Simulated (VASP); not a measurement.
# YMg4Si3P7 (a cell with a defect) in VASP: further runs

The runs below take YMg4Si3P7 (a cell with a defect) through single point, with PBEsol.

All numbers are computed with VASP 6.6.1; they aren't measurements. Logs are shortened: lines on timing, memory, paths and dates and some standing lists are left out, and cuts for length are marked.

## 1. The cell of the first run

The cell holds a defect, 15 atoms: a = 5.733 Å, b = 5.733 Å, c = 10.082 Å, α = 90.00°, β = 90.00°, γ = 90.00°.

## 2. Single point, PBEsol

Input file INCAR:

```
PREC     = Accurate       # precision mode
ENCUT    = 520            # plane-wave cutoff, eV
EDIFF    = 1E-6           # SCF threshold, eV
ISMEAR   = -1             # smearing method
SIGMA    = 0.05           # smearing width, eV
LREAL    = False          # projectors in reciprocal space
LASPH    = True           # aspherical terms in the spheres
NELM     = 120            # most SCF steps
ALGO     = Normal         # electronic algorithm
ISIF     = 2              # what is computed and relaxed
LWAVE    = False          # write WAVECAR
LCHARG   = False          # write CHGCAR
GGA      = PS             # functional
NELECT   = 65.0         
NBANDS   = 46             # bands
GGA_COMPAT= False
```

Input file KPOINTS:

```
Automatic mesh
0
Gamma
  2 2 1
```

Input file POSCAR:

```
YMg4Si3P7
1.0
    5.7329520000     -0.0000350000     -0.0000070000
   -0.0000350000      5.7329520000     -0.0000070000
   -0.0000120000     -0.0000120000     10.0822180000
Mg Si Y P
4 3 1 7
Direct
    0.9991180000      0.0014450000      0.9972550000
    0.9980100000      0.4952550000      0.2485820000
    0.4946240000      0.0011760000      0.7514610000
    0.4985760000      0.5056660000      0.5025380000
    0.9978240000      0.9990440000      0.4963170000
    0.5018480000      0.5051840000      0.9999540000
    0.0080740000      0.5033430000      0.7490020000
    0.4962800000      0.0009600000      0.2493450000
    0.2098710000      0.2540550000      0.6257450000
    0.7047060000      0.7472850000      0.1250980000
    0.7555970000      0.2117760000      0.3731090000
    0.2444240000      0.7901060000      0.3764380000
    0.2480830000      0.7086560000      0.8745280000
    0.7918000000      0.7503270000      0.6256630000
    0.7512980000      0.2946050000      0.8732920000
```

Potentials or basis: VASP PAW PBE potentials, release 64 (Mg, Si, Y_sv, P).

Run with:

```console
cat potpaw_PBE.64/Mg/POTCAR potpaw_PBE.64/Si/POTCAR potpaw_PBE.64/Y_sv/POTCAR potpaw_PBE.64/P/POTCAR > POTCAR
mpirun -np 1 vasp_std > vasp.out
```

OUTCAR:

```text
PREC = Accurate
   ENCUT = 520
   EDIFF = 1E-6
   ISMEAR = -1
   LREAL = False
   LASPH = True
   NELM = 120
   ISIF = 2
   GGA = PS
   NELECT = 65.0

 ion  position               nearest neighbor table
   1  0.999  0.001  0.997-  13 2.53  15 2.53  10 2.58   8 3.82   8 3.84
   2  0.998  0.495  0.249-  11 2.48  10 2.54  12 2.55
   3  0.495  0.001  0.751-  13 2.52   9 2.52  15 2.55  14 2.57
   4  0.499  0.506  0.503-  14 2.52   9 2.52  12 2.53  11 2.59   8 3.82   8 3.86
   5  0.998  0.999  0.496-  12 2.21  11 2.23  14 2.26   9 2.31
   6  0.502  0.505  1.000-  10 2.21  13 2.25  15 2.27
   7  0.008  0.503  0.749-  13 2.21   9 2.22  14 2.26  15 2.27
   8  0.496  0.001  0.249-  10 2.26  12 2.28  11 2.29   4 3.82   1 3.82   1 3.84   4 3.86
   9  0.210  0.254  0.626-   7 2.22   5 2.31   4 2.52   3 2.52
  10  0.705  0.747  0.125-   6 2.21   8 2.26   2 2.54   1 2.58
  11  0.756  0.212  0.373-   5 2.23   8 2.29   2 2.48   4 2.59
  12  0.244  0.790  0.376-   5 2.21   8 2.28   4 2.53   2 2.55
  13  0.248  0.709  0.875-   7 2.21   6 2.25   3 2.52   1 2.53
  14  0.792  0.750  0.626-   7 2.26   5 2.26   4 2.52   3 2.57
  15  0.751  0.295  0.873-   6 2.27   7 2.27   1 2.53   3 2.55

  LATTYP: Found a base centered orthorhombic cell.
 ALAT       =     8.1075689734
 B/A-ratio  =     1.0000122102
 C/A-ratio  =     1.2435562415

  Lattice vectors:

 A1 = (  -5.7329520000,   0.0000350000,   0.0000070000)
 A2 = (   0.0000350000,  -5.7329520000,   0.0000070000)
 A3 = (  -0.0000120000,  -0.0000120000,  10.0822180000)

Analysis of symmetry for initial positions (statically):
=====================================================================
 Subroutine PRICEL returns:
 Original cell was already a primitive cell.

 Routine SETGRP: Setting up the symmetry group for a
 base centered orthorhombic supercell.

 Subroutine GETGRP returns: Found  1 space group operations
 (whereof  1 operations were pure point group operations)
 out of a pool of  8 trial point group operations.

The static configuration has the point symmetry C_1 .

Analysis of symmetry for dynamics (positions and initial velocities):
=====================================================================
 Subroutine PRICEL returns:
 Original cell was already a primitive cell.

 Routine SETGRP: Setting up the symmetry group for a
 base centered orthorhombic supercell.

 Subroutine GETGRP returns: Found  1 space group operations
 (whereof  1 operations were pure point group operations)
 out of a pool of  8 trial point group operations.

The dynamic configuration has the point symmetry C_1 .

 Subroutine INISYM returns: Found  1 space group operations
 (whereof  1 operations are pure point group operations),
 and found     1 'primitive' translations

----------------------------------------------------------------------------------------

                                     Primitive cell

  volume of cell :     331.3696

  direct lattice vectors                    reciprocal lattice vectors
     5.732952000 -0.000035000 -0.000007000     0.174430206  0.000001065  0.000000208
    -0.000035000  5.732952000 -0.000007000     0.000001065  0.174430206  0.000000208
    -0.000012000 -0.000012000 10.082218000     0.000000121  0.000000121  0.099184525

  length of vectors
     5.732952000  5.732952000 10.082218000     0.174430206  0.174430206  0.099184525

  position of ions in fractional coordinates (direct lattice)
     0.999118000  0.001445000  0.997255000
     0.998010000  0.495255000  0.248582000
     0.494624000  0.001176000  0.751461000
     0.498576000  0.505666000  0.502538000
     0.997824000  0.999044000  0.496317000
     0.501848000  0.505184000  0.999954000
     0.008074000  0.503343000  0.749002000
     0.496280000  0.000960000  0.249345000
     0.209871000  0.254055000  0.625745000
     0.704706000  0.747285000  0.125098000
     0.755597000  0.211776000  0.373109000
     0.244424000  0.790106000  0.376438000
     0.248083000  0.708656000  0.874528000
     0.791800000  0.750327000  0.625663000
     0.751298000  0.294605000  0.873292000

  ion indices of the primitive-cell ions
   primitive index   ion index
                 1           1
                 2           2
                 3           3
                 4           4
                 5           5
                 6           6
                 7           7
                 8           8
                 9           9
                10          10
                11          11
                12          12
                13          13
                14          14
                15          15

----------------------------------------------------------------------------------------

 KPOINTS: Automatic mesh

Automatic generation of k-mesh.
 Grid dimensions read from file:
 generate k-points for:    2    2    1

 Generating k-lattice:

  Cartesian coordinates                     Fractional coordinates (reciprocal lattice)
     0.087215103  0.000000532  0.000000104     0.500000000  0.000000000  0.000000000
     0.000000532  0.087215103  0.000000104     0.000000000  0.500000000  0.000000000
     0.000000121  0.000000121  0.099184525    -0.000000000 -0.000000000  1.000000000

  Length of vectors
     0.087215103  0.087215103  0.099184525

  Shift w.r.t. Gamma in fractional coordinates (k-lattice)
     0.000000000  0.000000000  0.000000000

 Subroutine IBZKPT returns following result:
 ===========================================

 Found      4 irreducible k-points:

 Following reciprocal coordinates:
            Coordinates               Weight
  0.000000  0.000000  0.000000      1.000000
  0.500000 -0.000000  0.000000      1.000000
 -0.000000  0.500000  0.000000      1.000000
  0.500000  0.500000  0.000000      1.000000
   k-points           NKPTS =      4   k-points in BZ     NKDIM =      4   number of bands    NBANDS=     46
   number of dos      NEDOS =    301   number of ions     NIONS =     15
   total plane-waves  NPLWV = 184320
   dimension x,y,z NGX =    48 NGY =   48 NGZ =   80
   dimension x,y,z NGXF=    96 NGYF=   96 NGZF=  160
   ions per type =               4   3   1   7
   NGX,Y,Z   is equivalent  to a cutoff of  13.92, 13.92, 13.19 a.u.
   NGXF,Y,Z  is equivalent  to a cutoff of  27.84, 27.84, 26.38 a.u.
 SYSTEM =  unknown system
   PREC   = accura    normal or accurate (medium, high low for compatibility)
   ISTART =      0    job   : 0-new  1-cont  2-samecut
   ICHARG =      2    charge: 1-file 2-atom 10-const
   ISPIN  =      1    spin polarized calculation?
   LNONCOLLINEAR =      F non collinear calculations
   LSORBIT =      F    spin-orbit coupling
   LASPH  =      T    aspherical Exc in radial PAW
   ENCUT  =  520.0 eV  38.22 Ry    6.18 a.u.  10.66 10.66 18.75*2*pi/ulx,y,z
   NELM   =    120;   NELMIN=  2; NELMDL= -5     # of ELM steps
   EDIFF  = 0.1E-05   stopping-criterion for ELM
   LREAL  =      F    real-space projection
   EDIFFG = 0.1E-04   stopping-criterion for IOM
   NSW    =      0    number of steps for IOM
   IBRION =     -1    ionic relax: 0-MD 1-quasi-New 2-CG
   NFREE  =      0    steps in history (QN), initial steepest desc. (CG)
   ISIF   =      2    stress and relaxation
   ISYM   =      2    0-nonsym 1-usesym 2-fastsym
   POTIM  = 0.5000    time-step for ionic-motion
   TEBEG  =    0.0;   TEEND  =   0.0 temperature during run
   PSTRESS=    0.0 pullay stress
   NELECT =      65.0000    total number of electrons
   NUPDOWN=      -1.0000    fix difference up-down
   EMIN   =  10.00;   EMAX   =-10.00  energy-range for DOS
   EFERMI =   0.00;   METHOD = LEGACY
   ISMEAR =    -1;   SIGMA  =   0.05  broadening in eV -4-tet -1-fermi 0-gaus
   EFERMI_NEDOS =   21; number of points for ismear=-14 and -15
   IALGO  =     38    algorithm
   IMIX   =      4    mixing-type and parameters
     AMIX     =   0.40;   BMIX     =  1.00
     AMIX_MAG =   1.60;   BMIX_MAG =  1.00
  volume/ion in A,a.u.               =      22.09       149.08
  Fermi-wavevector in a.u.,A,eV,Ry     =   0.951207  1.797521 12.310481  0.904795
  Thomas-Fermi vector in A             =   2.079656
   LORBIT       =      0    0 simple, 1 ext, 2 COOP (PROOUT), +10 PAW based schemes
   GGA     = PS    functional components
   LHFCALC =     F    Hartree Fock is set to
   AEXX    =    0.0000 exact exchange contribution
   IVDW    =     0    specifies the selected vdW correction
   LEPSILON=     F    determine dielectric tensor
   LRPA    =     F    only Hartree local field effects (RPA)
 non-spin polarized calculation
  energy-cutoff  :      520.00
  volume of cell :      331.37
 maximum number of plane-waves:      8953
 NGX is ok and might be reduce to    48
   NGX = 21   NGY = 21   NGZ = 37

 number of electron      64.9999998 magnetization

 Free energy of the ion-electron system (eV)
  ---------------------------------------------------
  ext. energy  EPLUGINS =         0.00000000
  ---------------------------------------------------
  free energy    TOTEN  =       -77.27583011 eV

  energy without entropy =      -77.22389774  energy(sigma->0) =      -77.24986392

 E-fermi :   3.4144     XC(G=0):  -9.0043

 val. band max:        3.3654129890   @ k =   0.5000  -0.0000   0.0000
 cond. band min:       3.4288672154   @ k =   0.0000   0.0000   0.0000
 fundamental gap:      0.0634542264
 Fermi energy:         3.4143582521

 k-point     1 :       0.0000    0.0000    0.0000
  band No.  band energies     occupation
      1     -37.4033      2.00000
      2     -17.9139      2.00000
      3     -17.8863      2.00000
      4     -17.6922      2.00000
      5      -8.5853      2.00000
      6      -7.6095      2.00000
[... 36 lines left out ...]
     43       7.0991      0.00000
     44       7.2911      0.00000

 k-point     2 :       0.5000   -0.0000    0.0000
  band No.  band energies     occupation
      1     -37.4033      2.00000
      2     -17.9142      2.00000
      3     -17.8890      2.00000
      4     -17.6922      2.00000
      5      -8.2161      2.00000
      6      -7.5469      2.00000
[... 36 lines left out ...]
     43       7.3276      0.00000
     44       7.7040      0.00000

 k-point     3 :      -0.0000    0.5000    0.0000
  band No.  band energies     occupation
      1     -37.4033      2.00000
      2     -17.9165      2.00000
      3     -17.8858      2.00000
      4     -17.6925      2.00000
      5      -8.2335      2.00000
      6      -7.6644      2.00000
[... 36 lines left out ...]
     43       7.4604      0.00000
     44       7.5929      0.00000

 k-point     4 :       0.5000    0.5000    0.0000
  band No.  band energies     occupation
      1     -37.4033      2.00000
      2     -17.9166      2.00000
      3     -17.8885      2.00000
      4     -17.6926      2.00000
      5      -7.8051      2.00000
      6      -7.4843      2.00000
[... 36 lines left out ...]
     43       7.0345      0.00000
     44       7.3808      0.00000
 [bands above 44 left out]

------------------------ aborting loop because EDIFF is reached ----------------------------------------

  FORCE on cell =-STRESS in cart. coord.  units (eV):
  Direction    XX          YY          ZZ          XY          YZ          ZX
  --------------------------------------------------------------------------------------
  -------------------------------------------------------------------------------------
  Total        6.4531127      2.2821819      3.4848908      3.7830188      4.5178276     -2.7751870
  in kB       31.2009012     11.0343854     16.8495015     18.2909551     21.8437676    -13.4180726
  external PRESSURE =      19.6949294 kB  Pullay stress =       0.0000000 kB

 VOLUME and BASIS-vectors are now :
 -----------------------------------------------------------------------------
  energy-cutoff  :      520.00
  volume of cell :      331.37
      direct lattice vectors                 reciprocal lattice vectors
     5.732952000 -0.000035000 -0.000007000     0.174430206  0.000001065  0.000000208
    -0.000035000  5.732952000 -0.000007000     0.000001065  0.174430206  0.000000208
    -0.000012000 -0.000012000 10.082218000     0.000000121  0.000000121  0.099184525

 POSITION                                       TOTAL-FORCE (eV/Angst)
 -----------------------------------------------------------------------------------
      5.72788      0.00824     10.05454        -0.373154     -0.044488     -0.149061
      5.72152      2.83924      2.50625        -0.006956      0.411456     -0.008662
      2.83565      0.00672      7.57639         0.395958      0.035863     -0.212442
      2.85829      2.89894      5.06669         0.219214     -0.039622      0.024109
      5.72044      5.72743      5.00396         0.054522      0.151981      0.743939
      2.87704      2.89617     10.08175         0.163789     -0.228262     -0.238466
      0.04626      2.88563      7.55160        -0.767080      0.054498     -0.267577
      2.84515      0.00548      2.51395        -2.929710      4.159216     -3.127975
      1.20316      1.45647      6.30889         0.095574     -0.657032     -0.163346
      4.04002      4.28412      1.26126         2.780965     -3.600977     -2.711957
      4.33179      1.21407      3.76176         3.199869      2.086029      2.627898
      1.40124      4.52963      3.79532        -3.019438     -2.602615      2.448840
      1.42221      4.06267      8.81718         0.373747      0.117891      0.605660
      4.53932      4.30155      6.30806        -0.111750      0.197485      0.180820
      4.30713      1.68892      8.80471        -0.075549     -0.041421      0.248221
 -----------------------------------------------------------------------------------
    total drift:                                0.000644     -0.000031      0.001318

  FREE ENERGIE OF THE ION-ELECTRON SYSTEM (eV)
  ---------------------------------------------------
  free  energy   TOTEN  =       -77.2758301057 eV

  energy  without entropy=      -77.2238977358  energy(sigma->0) =      -77.24986392
```

It took 3.3 min on 1 thread of Intel Xeon 8481C, shared host; peak memory 0.44 GiB.

What came out:

```
Free energy   : -77.2758 eV
Largest force : 5.972 eV/Å
```

Forces in eV/Å, atoms in the order of the input:
```
Mg  -0.373 -0.044 -0.149
Mg  -0.007  0.411 -0.009
Mg   0.396  0.036 -0.212
Mg   0.219 -0.040  0.024
Si   0.055  0.152  0.744
Si   0.164 -0.228 -0.238
Si  -0.767  0.054 -0.268
Y   -2.930  4.159 -3.128
P    0.096 -0.657 -0.163
P    2.781 -3.601 -2.712
P    3.200  2.086  2.628
P   -3.019 -2.603  2.449
P    0.374  0.118  0.606
P   -0.112  0.197  0.181
P   -0.076 -0.041  0.248
```

Caveat: the k points lie up to 0.62 Å⁻¹ apart, too coarse for converged energies and pressures of a metal; the cell carries a net charge on a neutralising background, which shifts energy and pressure; the cell is charged against a uniform background, so pressure and absolute levels hang on convention; the PAW data sets were made with another functional, which shifts forces and pressure a little; an odd number of electrons without spin polarisation forces a metal; a magnetic or distorted state may lie lower.

## 3. Single point, PBEsol

Input file INCAR:

```
SYSTEM = YMg4Si3P7
PREC = Accurate
ENCUT = 520
EDIFF = 1E-6
ISMEAR = -1
SIGMA = 0.05
LREAL = .False.
LASPH = .True.
NELM = 120
ALGO = Normal
ISIF = 2
LWAVE = .False.
LCHARG = .False.
GGA = PS
NELECT = 64.0
NBANDS = 46
GGA_COMPAT = .False.
```

Input file KPOINTS:

```
Automatic mesh
0
Gamma
  2 2 2
  0.5 0.5 0.5
```

POSCAR is that of step 2.

Potentials or basis: VASP PAW PBE potentials, release 64 (Mg, Si, Y_sv, P).

Run with:

```console
cat potpaw_PBE.64/Mg/POTCAR potpaw_PBE.64/Si/POTCAR potpaw_PBE.64/Y_sv/POTCAR potpaw_PBE.64/P/POTCAR > POTCAR
mpirun -np 1 vasp_std > vasp.out
```

Wall time 2.5 min (1 thread of Intel Xeon 8481C, shared host); peak memory 0.44 GiB.

The run converged. Its results:

```
Free energy   : -80.7795 eV
Largest force : 5.894 eV/Å
```

Forces on the atoms (eV/Å):
```
Mg  -0.411 -0.093 -0.270
Mg  -0.114  0.566  0.068
Mg   0.425  0.114 -0.262
Mg   0.228  0.017  0.045
Si   0.001  0.230  0.778
Si   0.500  0.274 -0.540
Si  -0.622  0.211 -0.439
Y   -3.124  4.163 -2.766
P   -0.065 -0.708 -0.111
P    2.814 -3.863 -2.919
P    3.319  2.068  2.572
P   -3.024 -2.699  2.470
P    0.342 -0.107  0.714
P   -0.030  0.113  0.237
P   -0.239 -0.287  0.423
```

Levels at points of the mesh, in eV from the Fermi level:
```tsv
k point	band 30	band 31	band 32	band 33	band 34	band 35
(0.25, 0.25, 0.25)	-0.54	-0.34	-0.09	0.17	1.25	1.93
```

Caveat: the k points lie up to 0.55 Å⁻¹ apart; the cell carries a net charge on a neutralising background, which shifts energy and pressure; the cell is charged against a uniform background, so pressure and absolute levels hang on convention; the PAW data sets were made with another functional, which shifts forces and pressure a little.
